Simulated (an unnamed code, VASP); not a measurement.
**TiAl3 in VASP and in the unnamed code**

```
CELL_PARAMETERS angstrom
-1.91111 1.91111 4.28067
1.91111 -1.91111 4.28067
1.91111 1.91111 -4.28067
ATOMIC_POSITIONS crystal
Ti 0.00000 0.00000 0.00000
Al 0.50000 0.50000 0.00000
Al 0.75000 0.25000 0.50000
Al 0.25000 0.75000 0.50000
```

Alike in both runs: task relaxation of cell and atoms; functional PBE; k mesh 18 × 18 × 18; occupations gaussian, width 0.1 eV; no spin polarisation.

|  | VASP | unnamed code |
| --- | --- | --- |
| version | VASP 6.6.1 | unnamed code |
| potentials or method | VASP PAW PBE potentials, release 64 (Ti_sv, Al) | scalar-relativistic, plane waves, PAW |
| plane-wave cutoff (eV) | 600 | 420 |
| valence electrons in the cell | 21 | 21 |

The unnamed code gave:

| Item | Value |
| --- | --- |
| gap on the k mesh at the Fermi level, each at its own relaxed structure (eV) | none |
| relaxed volume (Å³/atom) | 15.94 |
| relaxed length of the cell vector where the two differ most in proportion (Å) | 5.097 |

Question: What did VASP give for the same quantities?

Answer: gap on the k mesh at the Fermi level, each at its own relaxed structure (eV): none; relaxed volume (Å³/atom): 15.93; relaxed length of the cell vector where the two differ most in proportion (Å): 5.095.

A gap of «none» marks a metal or a gap that the smearing closes.

Time and hardware:

|  | VASP | unnamed code |
| --- | --- | --- |
| wall time | not given | 112 s |
| run on | 1 core | 1 thread |
| processor | Intel Xeon 6975P-C (Granite Rapids) | Arm Neoverse V1 |
| launch command | `mpirun -np 1 vasp_std > vasp.out` | `dft run input.yaml --threads 1 --pin off --max-ram 2560MiB --backend cpu --events-out ev --progress --plain --runs-dir out` |

Each run was timed once on a shared host, so it is rough. The unnamed code's time covers its whole relaxation, of 4 steps. The unnamed code was a development build. These times show the scale of the cost.
